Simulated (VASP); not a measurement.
# Al (Im-3m) in VASP: relaxation of cell and atoms with PBEsol

Aim: the relaxation of cell and atoms of Al with PBEsol.

Everything below comes from runs of VASP 6.6.1. Logs are shortened: lines on timing, memory, paths and dates and some standing lists are left out, and cuts for length are marked.

**1. The cell of the first run**

The structure is cubic, space group Im-3m (No. 229). Conventional cell: a = 3.229 Å, b = 3.229 Å, c = 3.229 Å, α = 90.00°, β = 90.00°, γ = 90.00°. Within 3.7 Å of Al (site symmetry m-3m) lie 14 Al at 2.80 to 3.23 Å.

This isn't the form of Al at room conditions, which is fcc.

**2. Relaxation of cell and atoms, PBEsol, target pressure -1.2 GPa, at which the enthalpy is minimised**

INCAR reads:

```
SYSTEM = Al
PREC = Accurate
ENCUT = 500
EDIFF = 1E-7
ISMEAR = -1
SIGMA = 0.08
LREAL = .False.
LASPH = .True.
NELM = 120
ALGO = Normal
ISIF = 3
LWAVE = .False.
LCHARG = .False.
GGA = PS
IBRION = 2
NSW = 32
EDIFFG = -0.005
PSTRESS = -12.0
GGA_COMPAT = .False.
NELMIN = 4
```

KPOINTS reads:

```
regular mesh
0
Gamma
  17 17 17
  0 0 0
```

POSCAR reads:

```
Al
1.0
   -1.6143281677      1.6143281677      1.6143281677
    1.6143281677     -1.6143281677      1.6143281677
    1.6143281677      1.6143281677     -1.6143281677
Al
1
Direct
    0.0000000000      0.0000000000      0.0000000000
```

Potentials or basis: VASP PAW PBE potentials, release 64 (Al).

Launch:

```sh
cat potpaw_PBE.64/Al/POTCAR > POTCAR
mpirun -np 1 vasp_std > vasp.out
```

OUTCAR:

```text
SYSTEM = Al
   PREC = Accurate
   ENCUT = 500
   EDIFF = 1E-7
   ISMEAR = -1
   LREAL = .False.
   LASPH = .True.
   NELM = 120
   ISIF = 3
   GGA = PS
   IBRION = 2
   NSW = 32
   EDIFFG = -0.005
   PSTRESS = -12.0
   NELMIN = 4

 ion  position               nearest neighbor table
   1  0.000  0.000  0.000-

  LATTYP: Found a body centered cubic cell.
 ALAT       =     3.2286563354

  Lattice vectors:

 A1 = (  -1.6143281677,   1.6143281677,   1.6143281677)
 A2 = (   1.6143281677,  -1.6143281677,   1.6143281677)
 A3 = (   1.6143281677,   1.6143281677,  -1.6143281677)

Analysis of symmetry for initial positions (statically):
=====================================================================
 Subroutine PRICEL returns:
 Original cell was already a primitive cell.

 Routine SETGRP: Setting up the symmetry group for a
 body centered cubic supercell.

 Subroutine GETGRP returns: Found 48 space group operations
 (whereof 48 operations were pure point group operations)
 out of a pool of 48 trial point group operations.

The static configuration has the point symmetry O_h .

Analysis of symmetry for dynamics (positions and initial velocities):
=====================================================================
 Subroutine PRICEL returns:
 Original cell was already a primitive cell.

 Routine SETGRP: Setting up the symmetry group for a
 body centered cubic supercell.

 Subroutine GETGRP returns: Found 48 space group operations
 (whereof 48 operations were pure point group operations)
 out of a pool of 48 trial point group operations.

The dynamic configuration has the point symmetry O_h .

 Subroutine INISYM returns: Found 48 space group operations
 (whereof 48 operations are pure point group operations),
 and found     1 'primitive' translations

----------------------------------------------------------------------------------------

                                     Primitive cell

  volume of cell :      16.8281

  direct lattice vectors                    reciprocal lattice vectors
    -1.614328168  1.614328168  1.614328168     0.000000000  0.309726368  0.309726368
     1.614328168 -1.614328168  1.614328168     0.309726368  0.000000000  0.309726368
     1.614328168  1.614328168 -1.614328168     0.309726368  0.309726368  0.000000000

  length of vectors
     2.796098407  2.796098407  2.796098407     0.438019230  0.438019230  0.438019230

  position of ions in fractional coordinates (direct lattice)
     0.000000000  0.000000000  0.000000000

  ion indices of the primitive-cell ions
   primitive index   ion index
                 1           1

----------------------------------------------------------------------------------------

 KPOINTS: regular mesh

Automatic generation of k-mesh.
 Grid dimensions read from file:
 generate k-points for:   17   17   17

 Generating k-lattice:

  Cartesian coordinates                     Fractional coordinates (reciprocal lattice)
     0.000000000  0.018219198  0.018219198     0.058823529  0.000000000  0.000000000
     0.018219198  0.000000000  0.018219198     0.000000000  0.058823529  0.000000000
     0.018219198  0.018219198  0.000000000     0.000000000  0.000000000  0.058823529

  Length of vectors
     0.025765837  0.025765837  0.025765837

  Shift w.r.t. Gamma in fractional coordinates (k-lattice)
     0.000000000  0.000000000  0.000000000

 Subroutine IBZKPT returns following result:
 ===========================================

 Found    165 irreducible k-points:

 Following reciprocal coordinates:
            Coordinates               Weight
  0.000000  0.000000  0.000000      1.000000
  0.058824  0.000000  0.000000     12.000000
  0.117647  0.000000  0.000000     12.000000
  0.176471  0.000000  0.000000     12.000000
  0.235294  0.000000  0.000000     12.000000
  0.294118  0.000000  0.000000     12.000000
[... 16 lines left out ...]
  0.411765  0.117647  0.000000     48.000000
  0.176471  0.176471  0.000000     24.000000
 [... further k-points ...]
   k-points           NKPTS =    165   k-points in BZ     NKDIM =    165   number of bands    NBANDS=      5
   number of dos      NEDOS =    301   number of ions     NIONS =      1
   total plane-waves  NPLWV =   8000
   dimension x,y,z NGX =    20 NGY =   20 NGZ =   20
   dimension x,y,z NGXF=    40 NGYF=   40 NGZF=   40
   ions per type =               1
   NGX,Y,Z   is equivalent  to a cutoff of  11.89, 11.89, 11.89 a.u.
   NGXF,Y,Z  is equivalent  to a cutoff of  23.78, 23.78, 23.78 a.u.
 SYSTEM =  Al
   PREC   = accura    normal or accurate (medium, high low for compatibility)
   ISTART =      0    job   : 0-new  1-cont  2-samecut
   ICHARG =      2    charge: 1-file 2-atom 10-const
   ISPIN  =      1    spin polarized calculation?
   LNONCOLLINEAR =      F non collinear calculations
   LSORBIT =      F    spin-orbit coupling
   LASPH  =      T    aspherical Exc in radial PAW
   ENCUT  =  500.0 eV  36.75 Ry    6.06 a.u.   5.10  5.10  5.10*2*pi/ulx,y,z
   NELM   =    120;   NELMIN=  4; NELMDL= -5     # of ELM steps
   EDIFF  = 0.1E-06   stopping-criterion for ELM
   LREAL  =      F    real-space projection
   EDIFFG = -.5E-02   stopping-criterion for IOM
   NSW    =     32    number of steps for IOM
   IBRION =      2    ionic relax: 0-MD 1-quasi-New 2-CG
   NFREE  =      1    steps in history (QN), initial steepest desc. (CG)
   ISIF   =      3    stress and relaxation
   ISYM   =      2    0-nonsym 1-usesym 2-fastsym
   POTIM  = 0.5000    time-step for ionic-motion
   TEBEG  =    0.0;   TEEND  =   0.0 temperature during run
   PSTRESS=  -12.0 pullay stress
   NELECT =       3.0000    total number of electrons
   NUPDOWN=      -1.0000    fix difference up-down
   EMIN   =  10.00;   EMAX   =-10.00  energy-range for DOS
   EFERMI =   0.00;   METHOD = LEGACY
   ISMEAR =    -1;   SIGMA  =   0.08  broadening in eV -4-tet -1-fermi 0-gaus
   EFERMI_NEDOS =   21; number of points for ismear=-14 and -15
   IALGO  =     38    algorithm
   IMIX   =      4    mixing-type and parameters
     AMIX     =   0.40;   BMIX     =  1.00
     AMIX_MAG =   1.60;   BMIX_MAG =  1.00
  volume/ion in A,a.u.               =      16.83       113.56
  Fermi-wavevector in a.u.,A,eV,Ry     =   0.921376  1.741148 11.550437  0.848933
  Thomas-Fermi vector in A             =   2.046785
   LORBIT       =      0    0 simple, 1 ext, 2 COOP (PROOUT), +10 PAW based schemes
   GGA     = PS    functional components
   LHFCALC =     F    Hartree Fock is set to
   AEXX    =    0.0000 exact exchange contribution
   IVDW    =     0    specifies the selected vdW correction
   LEPSILON=     F    determine dielectric tensor
   LRPA    =     F    only Hartree local field effects (RPA)
 conjugate gradient relaxation of ions
 non-spin polarized calculation
  energy-cutoff  :      500.00
  volume of cell :       16.83
 maximum number of plane-waves:       438
   NGX = 11   NGY = 11   NGZ = 11

--------------------------------------- Ionic step        1  -------------------------------------------

 number of electron       3.0000000 magnetization

 Free energy of the ion-electron system (eV)
  ---------------------------------------------------
  ext. energy  EPLUGINS =         0.00000000
  ---------------------------------------------------
  free energy    TOTEN  =        -3.99598375 eV

  energy without entropy =       -3.98578891  energy(sigma->0) =       -3.99088633

------------------------ aborting loop because EDIFF is reached ----------------------------------------

  FORCE on cell =-STRESS in cart. coord.  units (eV):
  Direction    XX          YY          ZZ          XY          YZ          ZX
  --------------------------------------------------------------------------------------
  -------------------------------------------------------------------------------------
  Total       -0.1185803     -0.1185803     -0.1185803      0.0000000      0.0000000      0.0000000
  in kB      -11.2898349    -11.2898349    -11.2898349      0.0000000      0.0000000      0.0000000
  external PRESSURE =       0.7101651 kB  Pullay stress =     -12.0000000 kB

 VOLUME and BASIS-vectors are now :
 -----------------------------------------------------------------------------
  energy-cutoff  :      500.00
  volume of cell :       16.83
      direct lattice vectors                 reciprocal lattice vectors
    -1.614328168  1.614328168  1.614328168     0.000000000  0.309726368  0.309726368
     1.614328168 -1.614328168  1.614328168     0.309726368  0.000000000  0.309726368
     1.614328168  1.614328168 -1.614328168     0.309726368  0.309726368  0.000000000

 POSITION                                       TOTAL-FORCE (eV/Angst)
 -----------------------------------------------------------------------------------
      0.00000      0.00000      0.00000        -0.000000     -0.000000     -0.000000
 -----------------------------------------------------------------------------------
    total drift:                                0.000000      0.000000     -0.000000

  FREE ENERGIE OF THE ION-ELECTRON SYSTEM (eV)
  ---------------------------------------------------
  free  energy   TOTEN  =        -3.9959837485 eV

  energy  without entropy=       -3.9857889070  energy(sigma->0) =       -3.99088633

  enthalpy is  TOTEN    =        -4.1220230910 eV   P V=       -0.1260393425

--------------------------------------- Ionic step        2  -------------------------------------------

 number of electron       3.0000000 magnetization

 Free energy of the ion-electron system (eV)
  ---------------------------------------------------
  ext. energy  EPLUGINS =         0.00000000
  ---------------------------------------------------
  free energy    TOTEN  =        -3.99585129 eV

  energy without entropy =       -3.98564774  energy(sigma->0) =       -3.99074951

 E-fermi :   7.7420     XC(G=0): -10.1852

 val. band max:        7.7411002696   @ k =  -0.4118   0.4118   0.2353
 cond. band min:       7.7457936748   @ k =  -0.4118  -0.4706   0.2941
 fundamental gap:      0.0046934052
 Fermi energy:         7.7420256380

 k-point     1 :       0.0000    0.0000    0.0000
  band No.  band energies     occupation
      1      -3.2473      2.00000
      2      20.8531      0.00000
      3      20.8531      0.00000
      4      20.8531      0.00000
      5      22.1124      0.00000

 k-point     2 :       0.0588    0.0000    0.0000
  band No.  band energies     occupation
      1      -3.1491      2.00000
      2      19.5568      0.00000
      3      20.0639      0.00000
      4      20.4507      0.00000
      5      21.7301      0.00000

 k-point     3 :       0.1176    0.0000    0.0000
  band No.  band energies     occupation
      1      -2.8548      2.00000
      2      17.3006      0.00000
      3      19.0144      0.00000
      4      19.5823      0.00000
      5      20.9049      0.00000

 k-point     4 :       0.1765    0.0000    0.0000
  band No.  band energies     occupation
      1      -2.3657      2.00000
      2      14.8956      0.00000
      3      18.0853      0.00000
      4      18.6401      0.00000
      5      20.0230      0.00000
[... 137 lines left out ...]
 k-point    22 :       0.3529    0.1176    0.0000
  band No.  band energies     occupation
      1       1.7725      2.00000
      2       6.5708      2.00000
      3      12.7031      0.00000
      4      15.7081      0.00000
      5      19.2679      0.00000

 k-point    23 :       0.4118    0.1176    0.0000
  band No.  band energies     occupation
      1       3.1752      2.00000
      2       4.8247      2.00000
      3      12.5251      0.00000
      4      15.5400      0.00000
      5      19.0976      0.00000

 k-point    24 :       0.1765    0.1765    0.0000
  band No.  band energies     occupation
      1      -0.6185      2.00000
      2      11.7630      0.00000
      3      12.2641      0.00000
      4      16.4908      0.00000
      5      21.2119      0.00000

 [... further k-points ...]

------------------------ aborting loop because EDIFF is reached ----------------------------------------

  FORCE on cell =-STRESS in cart. coord.  units (eV):
  Direction    XX          YY          ZZ          XY          YZ          ZX
  --------------------------------------------------------------------------------------
  -------------------------------------------------------------------------------------
  Total       -0.1265080     -0.1265080     -0.1265080     -0.0000000     -0.0000000      0.0000000
  in kB      -12.0316279    -12.0316279    -12.0316279     -0.0000000     -0.0000000      0.0000000
  external PRESSURE =      -0.0316279 kB  Pullay stress =     -12.0000000 kB

 VOLUME and BASIS-vectors are now :
 -----------------------------------------------------------------------------
  energy-cutoff  :      500.00
  volume of cell :       16.85
      direct lattice vectors                 reciprocal lattice vectors
    -1.614909076  1.614909076  1.614909076     0.000000000  0.309614955  0.309614955
     1.614909076 -1.614909076  1.614909076     0.309614955  0.000000000  0.309614955
     1.614909076  1.614909076 -1.614909076     0.309614955  0.309614955  0.000000000

 POSITION                                       TOTAL-FORCE (eV/Angst)
 -----------------------------------------------------------------------------------
      1.61491      1.61491      1.61491        -0.000000      0.000000     -0.000000
 -----------------------------------------------------------------------------------
    total drift:                               -0.000000      0.000000     -0.000000

  FREE ENERGIE OF THE ION-ELECTRON SYSTEM (eV)
  ---------------------------------------------------
  free  energy   TOTEN  =        -3.9958512866 eV

  energy  without entropy=       -3.9856477380  energy(sigma->0) =       -3.99074951

  enthalpy is  TOTEN    =        -4.1220267419 eV   P V=       -0.1261754553

 reached required accuracy - stopping structural energy minimisation
```

Run time: 18 s. Hardware: 1 thread of Intel Xeon (Emerald Rapids), shared host; peak memory 0.12 GiB.

Results:

```yaml
Free_energy: -3.9959 eV
Relaxed_volume: 16.85 Å³/atom
Relaxed_cell: a = 2.797 Å, b = 2.797 Å, c = 2.797 Å, α = 109.47°, β = 109.47°, γ = 109.47°
Space_group_after_relaxing_to_0.1_Å: Im-3m (No. 229)
Energy_change_on_relaxing_the_run_minimises_the_enthalpy: +0.1 meV/atom
Ionic_steps: 2
Pressure_after_relaxing: -1.2 GPa
Band_gap_on_the_k_mesh: zero (an odd number of electrons rules out a gap without spin polarisation)
```

The path:
| step | energy change (eV) | largest force (eV/Å) | pressure (GPa) | volume (Å³) |
| --- | --- | --- | --- | --- |
| 1 | 0.0000 | 0.0000 | -1.13 | 16.83 |
| 2 | 0.0001 | 0.0000 | -1.20 | 16.85 |

Final structure:
```xyz
1
Lattice="-1.6149 1.6149 1.6149 1.6149 -1.6149 1.6149 1.6149 1.6149 -1.6149" Properties=species:S:1:pos:R:3 pbc="T T T"
Al    1.6149    1.6149    1.6149
```

Caveat: the cell is relaxed towards a set pressure, so the run minimises the enthalpy, not the energy; the PAW data sets were made with another functional, which shifts forces and pressure a little.
